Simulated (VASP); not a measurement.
Input of a VASP 6.6.1 run:

Contents of INCAR:

```
  ALGO = Normal
  EDIFF = 1E-6
  ENCUT = 520
  GGA = RE
  ISIF = 2
  ISMEAR = -1
  LASPH = True
  LCHARG = True
  LELF = True
  LREAL = False
  LVHAR = True
  LWAVE = False
  NBANDS = 17
  NELM = 100
  PREC = Accurate
  SIGMA = 0.1
```

The input KPOINTS:

```
k-points
0
Gamma
  11 11 11
```

The input POSCAR:

```
Ni
1.0
    0.0000000000      2.5713074402      2.5713074402
    2.5713074402      0.0000000000      2.5713074402
    2.5713074402      2.5713074402      0.0000000000
Ni
2
Direct
    0.1250000000      0.1250000000      0.1250000000
    0.8750000000      0.8750000000      0.8750000000
```

Potentials or basis: VASP PAW PBE potentials, release 64 (Ni).

Launch:

```console
$ cat potpaw_PBE.64/Ni/POTCAR > POTCAR
$ mpirun -np 1 vasp_std > vasp.out
```

Q: Predict the pressure.

A: 0.1 GPa.

Q: Predict the band gap on the k mesh.

A: Zero (band 10 reaches 4.46 eV, above the bottom of band 11 at 4.18 eV).

Caveat: the PAW data sets were made with another functional, which shifts forces and pressure a little; the run has no spin polarisation. Spin polarisation is off, so any magnetic state and its effect on volume and gap are missing.

Run time: the revPBE single point behind this (2 atoms in its input) needed 22 s of wall time on one MPI rank of Intel Xeon 6975P-C. The host was shared, so the time is rough.
